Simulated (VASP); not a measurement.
A run of VASP 6.6.1 is set up as follows.

INCAR

```
PREC = Accurate
ENCUT = 500
EDIFF = 1E-6
ISMEAR = -1
SIGMA = 0.08
LREAL = False
LASPH = True
NELM = 200
ALGO = Normal
ISIF = 2
LWAVE = False
LCHARG = True
ISPIN = 2
MAGMOM = 1 1
LORBIT = 11
LMAXMIX = 4
GGA = PS
LELF = True
LVHAR = True
NBANDS = 22
GGA_COMPAT = False
```

KPOINTS

```
regular mesh
0
Gamma
  14 14 8
```

Contents of POSCAR:

```
Sc
1.0
    3.2912249515      0.0000000000      0.0000000000
   -1.6456124757      2.8502844175      0.0000000000
    0.0000000000      0.0000000000      5.3325723900
Sc
2
Direct
    0.3333333333      0.6666666667      0.2500000000
    0.6666666667      0.3333333333      0.7500000000
```

Potentials or basis: VASP PAW PBE potentials, release 64 (Sc_sv).

The run is started by

```sh
$ cat potpaw_PBE.64/Sc_sv/POTCAR > POTCAR
$ mpirun -np 1 vasp_std > vasp.out
```

(1) What does it give for the net moment?

(2) Estimate the pressure.

Results:

(1) 0.00 μB per cell.

(2) -2.7 GPa.

Caveat: the PAW data sets were made with another functional, which shifts forces and pressure a little.

Time and hardware: the PBEsol single point behind this (2 atoms in its input) took 7.2 min on one MPI rank of AMD EPYC (Zen 3). The host was shared with other jobs.
